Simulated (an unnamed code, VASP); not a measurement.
# Li2Pd: VASP beside the unnamed code

Contents of INCAR:

```
PREC = Accurate ; ENCUT = 520
EDIFF = 1E-8 ; ISMEAR = -1
SIGMA = 0.08 ; LREAL = F
LASPH = T ; NELM = 80
ALGO = Normal ; ISIF = 2
LWAVE = F ; LCHARG = F
GGA = CA ; LEFG = T
NBANDS = 15
```

Contents of KPOINTS:

```
regular mesh
0
Gamma
  11 11 15
```

Contents of POSCAR:

```
Li2Pd
1.0
    4.2267001844     -0.0211335009     -0.0211335009
   -2.1316522409      3.6709964844     -0.0077353982
   -0.0136595000     -0.0136595000      2.7319000000
Li Pd
2 1
Direct
    0.3333333333      0.6666666667      0.5000000000
    0.6666666667      0.3333333333      0.5000000000
    0.0000000000      0.0000000000      0.0000000000
```

Input for the unnamed code:

```yaml
crystal:
  lattice:
    - [4.2267001844, -0.0211335009, -0.0211335009]
    - [-2.1316522409, 3.6709964844, -0.0077353982]
    - [-0.0136595, -0.0136595, 2.7319]
  atoms:
    - { symbol: Li, position: [0.3333333333, 0.6666666667, 0.5] }
    - { symbol: Li, position: [0.6666666667, 0.3333333333, 0.5] }
    - { symbol: Pd, position: [0.0, 0.0, 0.0] }
kpoints:
  mp_grid: { grid: [11, 11, 15] }
scf:
  occupations: { method: fermi_dirac, width: 0.08 }
hamiltonian:
  xc: lda
  pseudopotentials: { kind: all_electron, datasets: crystal }
output:
  forces: true
  stress: true
  eigenvalues: true
  efg: { contact_densities: true }
```

Change from the starting cell: equal xy, yz and zx shear strains of -1 %, crystal datasets.

Alike in both runs: task electric field gradients; functional LDA; k mesh 11 × 11 × 15; occupations fermi-dirac, width 0.08 eV; no spin polarisation.

|  | VASP | unnamed code |
| --- | --- | --- |
| version | VASP 6.6.1 | unnamed code |
| potentials or method | VASP PAW LDA potentials, release 64 (Li_sv, Pd), cutoff 520 eV | all-electron PAW with datasets made for the crystal, scalar-relativistic |

```csv
,VASP,unnamed code,unnamed code less VASP
rms of the force components (eV/Å),0.011,0.011,0.0000
size of Vzz on the site where it differs most (V/Å²),80.5,74.9,-5.66
```

LDA's correlation is that of Perdew and Zunger in VASP and of Perdew and Wang (1992) in the unnamed code. Atom by atom the forces differ by 0.000 eV/Å (rms over components). The unnamed code ran all-electron here, and VASP with PAW potentials.

Noted on VASP's run: the cutoff is under 1.25 times that of the potentials, so the pressure is a little rough.

Cost of the runs:

- unnamed code: 121 s of wall time on 1 thread of an Arm Neoverse V1, started by `dft run input.yaml --threads 1 --pin off --max-ram 4096MiB --backend cpu --events-out ev --progress --plain --runs-dir out`.

Each run was timed once on a shared host, so it is rough. A time includes anything else that the run computed. The unnamed code was a development build.
